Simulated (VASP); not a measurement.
Write the native input for VASP 6.6.1 that does the following.

```yaml
Task: single point
Functional: PBE0
Potentials_or_basis: VASP PAW PBE potentials, release 64 (Sr_sv)
Cutoff: 520 eV
k_mesh: 4 × 4 × 4
Occupations: fermi-dirac, width 0.05 eV
Spin: no spin polarisation
Dipole_correction: no
Grid_for_exact_exchange_PRECFOCK: Normal
Further_INCAR_settings: ALGO = Normal; EDIFF = 1e-06; NBANDS = 11
Share_of_exact_exchange: 0.25
```

Sr:

```
CELL_PARAMETERS angstrom
0.00000 3.08239 3.08239
3.08239 0.00000 3.08239
3.08239 3.08239 0.00000
ATOMIC_POSITIONS crystal
Sr 0.00000 0.00000 0.00000
```

One way to write it, as run:

POSCAR

```
Sr
1.0
    0.0000000000      3.0823855122      3.0823855122
    3.0823855122      0.0000000000      3.0823855122
    3.0823855122      3.0823855122      0.0000000000
Sr
1
Direct
    0.0000000000      0.0000000000      0.0000000000
```

INCAR.step1

```
ALGO = Normal ; EDIFF = 1E-5
ENCUT = 520 ; GGA = PE
ISIF = 2 ; ISMEAR = -1
LASPH = T ; LCHARG = F
LREAL = F ; LWAVE = T
NBANDS = 11 ; NELM = 80
PREC = Accurate ; SIGMA = 0.05
```

INCAR.step2

```
AEXX = 0.25 ; ALGO = Normal
EDIFF = 1E-6 ; ENCUT = 520
GGA = PE ; ISIF = 2
ISMEAR = -1 ; ISTART = 1
LASPH = T ; LCHARG = F
LHFCALC = T ; LREAL = F
LWAVE = F ; NBANDS = 11
NELM = 80 ; PREC = Accurate
PRECFOCK = Normal ; SIGMA = 0.05
```

KPOINTS

```
k-points
0
Gamma
  4 4 4
```

Potentials or basis: VASP PAW PBE potentials, release 64 (Sr_sv).

Command:

```bash
$ cat potpaw_PBE.64/Sr_sv/POTCAR > POTCAR
$ cp INCAR.step1 INCAR
$ mpirun -np 1 vasp_std > vasp.out
$ cp INCAR.step2 INCAR
$ mpirun -np 1 vasp_std > vasp.out
```

It gave:

```yaml
Pressure: -0.2 GPa
Band_gap_on_the_k_mesh: zero (bands 5 and 6 overlap by 0.80 eV)
```

Caveat: the k points lie up to 0.44 Å⁻¹ apart, too coarse for converged energies and pressures of a metal; the PAW data sets were made with another functional, which shifts forces and pressure a little.

It took 3.9 min on 1 thread of Intel(R) Xeon(R) Platinum 8488C (Sapphire Rapids) (shared host), peak memory 0.18 GiB.
